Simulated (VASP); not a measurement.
# HfO2 (Fm-3m) in VASP: single point with PBE

Aim: the single point of HfO2 with PBE.

Everything below comes from runs of VASP 6.6.1. Logs are shortened: lines on timing, memory, paths and dates and some standing lists are left out, and cuts for length are marked.

## 1. The cell of the first run

The structure is cubic, space group Fm-3m (No. 225). Conventional cell: a = 5.098 Å, b = 5.098 Å, c = 5.098 Å, α = 90.00°, β = 90.00°, γ = 90.00°. Hf (site symmetry m-3m) has 8 O at 2.21 Å within 2.9 Å. O (site symmetry -43m) has 4 Hf at 2.21 Å and 6 O at 2.55 Å within 2.9 Å.

## 2. Single point, PBE

File INCAR:

```
PREC = Accurate ; ENCUT = 600
EDIFF = 1E-6 ; ISMEAR = 0
SIGMA = 0.02 ; LREAL = False
LASPH = True ; NELM = 120
ALGO = Normal ; ISIF = 2
LWAVE = False ; LCHARG = False
GGA = PE ; NBANDS = 18
GGA_COMPAT = False
```

File KPOINTS:

```
Automatic mesh
0
Gamma
  8 8 8
```

File POSCAR:

```
HfO2
1.0
    0.0000000000      2.5490413413      2.5490413413
    2.5490413413      0.0000000000      2.5490413413
    2.5490413413      2.5490413413      0.0000000000
Hf O
1 2
Direct
    0.0000000000      0.0000000000      0.0000000000
    0.2500000000      0.2500000000      0.2500000000
    0.7500000000      0.7500000000      0.7500000000
```

Potentials or basis: VASP PAW PBE potentials, release 64 (Hf_pv, O).

On the command line:

```
$ cat potpaw_PBE.64/Hf_pv/POTCAR potpaw_PBE.64/O/POTCAR > POTCAR
$ mpirun -np 1 vasp_std > vasp.out
```

OUTCAR:

```text
PREC = Accurate
   ENCUT = 600
   EDIFF = 1E-6
   ISMEAR = 0
   LREAL = False
   LASPH = True
   NELM = 120
   ISIF = 2
   GGA = PE

 ion  position               nearest neighbor table
   1  0.000  0.000  0.000-   3 2.21   3 2.21   3 2.21   2 2.21   2 2.21   2 2.21   3 2.21   2 2.21

   2  0.250  0.250  0.250-   1 2.21   1 2.21   1 2.21   1 2.21
   3  0.750  0.750  0.750-   1 2.21   1 2.21   1 2.21   1 2.21

  LATTYP: Found a face centered cubic cell.
 ALAT       =     5.0980826826

  Lattice vectors:

 A1 = (   0.0000000000,   2.5490413413,   2.5490413413)
 A2 = (   2.5490413413,   0.0000000000,   2.5490413413)
 A3 = (   2.5490413413,   2.5490413413,   0.0000000000)

Analysis of symmetry for initial positions (statically):
=====================================================================
 Subroutine PRICEL returns:
 Original cell was already a primitive cell.

 Routine SETGRP: Setting up the symmetry group for a
 face centered cubic supercell.

 Subroutine GETGRP returns: Found 48 space group operations
 (whereof 48 operations were pure point group operations)
 out of a pool of 48 trial point group operations.

The static configuration has the point symmetry O_h .

Analysis of symmetry for dynamics (positions and initial velocities):
=====================================================================
 Subroutine PRICEL returns:
 Original cell was already a primitive cell.

 Routine SETGRP: Setting up the symmetry group for a
 face centered cubic supercell.

 Subroutine GETGRP returns: Found 48 space group operations
 (whereof 48 operations were pure point group operations)
 out of a pool of 48 trial point group operations.

The dynamic configuration has the point symmetry O_h .

 Subroutine INISYM returns: Found 48 space group operations
 (whereof 48 operations are pure point group operations),
 and found     1 'primitive' translations

----------------------------------------------------------------------------------------

                                     Primitive cell

  volume of cell :      33.1254

  direct lattice vectors                    reciprocal lattice vectors
     0.000000000  2.549041341  2.549041341    -0.196152174  0.196152174  0.196152174
     2.549041341  0.000000000  2.549041341     0.196152174 -0.196152174  0.196152174
     2.549041341  2.549041341  0.000000000     0.196152174  0.196152174 -0.196152174

  length of vectors
     3.604888836  3.604888836  3.604888836     0.339745531  0.339745531  0.339745531

[... 83 lines left out ...]
   LREAL  =      F    real-space projection
   EDIFFG = 0.1E-04   stopping-criterion for IOM
   NSW    =      0    number of steps for IOM
   IBRION =     -1    ionic relax: 0-MD 1-quasi-New 2-CG
   NFREE  =      0    steps in history (QN), initial steepest desc. (CG)
   ISIF   =      2    stress and relaxation
   ISYM   =      2    0-nonsym 1-usesym 2-fastsym
   POTIM  = 0.5000    time-step for ionic-motion
   TEBEG  =    0.0;   TEEND  =   0.0 temperature during run
   PSTRESS=    0.0 pullay stress
   NELECT =      22.0000    total number of electrons
   NUPDOWN=      -1.0000    fix difference up-down
   EMIN   =  10.00;   EMAX   =-10.00  energy-range for DOS
   EFERMI =   0.00;   METHOD = LEGACY
   ISMEAR =     0;   SIGMA  =   0.02  broadening in eV -4-tet -1-fermi 0-gaus
   EFERMI_NEDOS =   21; number of points for ismear=-14 and -15
   IALGO  =     38    algorithm
   IMIX   =      4    mixing-type and parameters
     AMIX     =   0.40;   BMIX     =  1.00
     AMIX_MAG =   1.60;   BMIX_MAG =  1.00
  volume/ion in A,a.u.               =      11.04        74.51
  Fermi-wavevector in a.u.,A,eV,Ry     =   1.428331  2.699154 27.757644  2.040129
  Thomas-Fermi vector in A             =   2.548404
   LORBIT       =      0    0 simple, 1 ext, 2 COOP (PROOUT), +10 PAW based schemes
   GGA     = PE    functional components
   LHFCALC =     F    Hartree Fock is set to
   AEXX    =    0.0000 exact exchange contribution
   IVDW    =     0    specifies the selected vdW correction
   LEPSILON=     F    determine dielectric tensor
   LRPA    =     F    only Hartree local field effects (RPA)
 non-spin polarized calculation
 Gauss-broadening in eV      SIGMA  =   0.02
  energy-cutoff  :      600.00
  volume of cell :       33.13
 maximum number of plane-waves:      1124
 NGX is ok and might be reduce to    30
   NGX = 15   NGY = 15   NGZ = 15

 number of electron      21.9999994 magnetization

 Free energy of the ion-electron system (eV)
  ---------------------------------------------------
  ext. energy  EPLUGINS =         0.00000000
  ---------------------------------------------------
  free energy    TOTEN  =       -30.24856514 eV

  energy without entropy =      -30.24856514  energy(sigma->0) =      -30.24856514

 E-fermi :   4.2494     XC(G=0): -11.7499

 val. band max:        4.1360325948   @ k =   0.5000   0.5000   0.0000
 cond. band min:       7.8940230217   @ k =   0.5000   0.5000   0.0000
 fundamental gap:      3.7579904270
 Fermi energy:         4.2494073993

 k-point     1 :       0.0000    0.0000    0.0000
  band No.  band energies     occupation
      1     -25.6270      2.00000
      2     -25.6270      2.00000
      3     -25.6270      2.00000
      4     -14.4923      2.00000
      5     -11.5429      2.00000
      6      -1.1050      2.00000
[... 481 lines left out ...]
      5     -12.4259      2.00000
      6      -0.6088      2.00000
[... 10 lines left out ...]
     17      15.0215      0.00000
     18      16.9619      0.00000

 [... further k-points ...]

------------------------ aborting loop because EDIFF is reached ----------------------------------------

  FORCE on cell =-STRESS in cart. coord.  units (eV):
  Direction    XX          YY          ZZ          XY          YZ          ZX
  --------------------------------------------------------------------------------------
  -------------------------------------------------------------------------------------
  Total       -0.8133442     -0.8133442     -0.8133442     -0.0000000      0.0000000      0.0000000
  in kB      -39.3390906    -39.3390906    -39.3390906     -0.0000000      0.0000000      0.0000000
  external PRESSURE =     -39.3390906 kB  Pullay stress =       0.0000000 kB

 VOLUME and BASIS-vectors are now :
 -----------------------------------------------------------------------------
  energy-cutoff  :      600.00
  volume of cell :       33.13
      direct lattice vectors                 reciprocal lattice vectors
     0.000000000  2.549041341  2.549041341    -0.196152174  0.196152174  0.196152174
     2.549041341  0.000000000  2.549041341     0.196152174 -0.196152174  0.196152174
     2.549041341  2.549041341  0.000000000     0.196152174  0.196152174 -0.196152174

 POSITION                                       TOTAL-FORCE (eV/Angst)
 -----------------------------------------------------------------------------------
      0.00000      0.00000      0.00000        -0.000000     -0.000000     -0.000000
      1.27452      1.27452      1.27452         0.000000      0.000000      0.000000
      3.82356      3.82356      3.82356        -0.000000     -0.000000     -0.000000
 -----------------------------------------------------------------------------------
    total drift:                                0.000000     -0.000000      0.000000

  FREE ENERGIE OF THE ION-ELECTRON SYSTEM (eV)
  ---------------------------------------------------
  free  energy   TOTEN  =       -30.2485651433 eV

  energy  without entropy=      -30.2485651433  energy(sigma->0) =      -30.24856514
```

OSZICAR:

```text
N       E                     dE             d eps       ncg     rms          rms(c)
DAV:   1     0.985663890910E+02    0.98566E+02   -0.13783E+04  1044   0.136E+03
DAV:   2    -0.317123853225E+02   -0.13028E+03   -0.12606E+03  1360   0.305E+02
DAV:   3    -0.360291387753E+02   -0.43168E+01   -0.43020E+01  1204   0.487E+01
DAV:   4    -0.360543059146E+02   -0.25167E-01   -0.25162E-01  1290   0.404E+00
DAV:   5    -0.360544658873E+02   -0.15997E-03   -0.15997E-03  1196   0.311E-01    0.462E+01
DAV:   6    -0.303920878357E+02    0.56624E+01   -0.20481E+01  1062   0.322E+01    0.405E+01
DAV:   7    -0.302894416034E+02    0.10265E+00   -0.68156E-01  1196   0.681E+00    0.287E+01
DAV:   8    -0.302735126315E+02    0.15929E-01   -0.32700E-01  1124   0.521E+00    0.995E+00
DAV:   9    -0.302482404926E+02    0.25272E-01   -0.74236E-02  1100   0.233E+00    0.270E+00
DAV:  10    -0.302485148552E+02   -0.27436E-03   -0.35429E-03  1164   0.450E-01    0.160E-01
DAV:  11    -0.302485500604E+02   -0.35205E-04   -0.18754E-04  1178   0.116E-01    0.216E-01
DAV:  12    -0.302485642082E+02   -0.14148E-04   -0.41257E-05  1156   0.430E-02    0.160E-02
DAV:  13    -0.302485651433E+02   -0.93511E-06   -0.14983E-06  1118   0.926E-03
   1 F= -.30248565E+02 E0= -.30248565E+02  d E =-.731847E-18
```

Run time: 22 s. Hardware: 1 thread of Intel Xeon 8481C, shared host; peak memory 0.18 GiB.

What came out:

* Free energy: -30.2486 eV
* Pressure: -3.9 GPa
* Band gap on the k mesh: 3.76 eV

Caveat: the cell stands under tension; spin-orbit coupling is left out, which moves the levels of the heavy elements. A k mesh can miss the band edges.
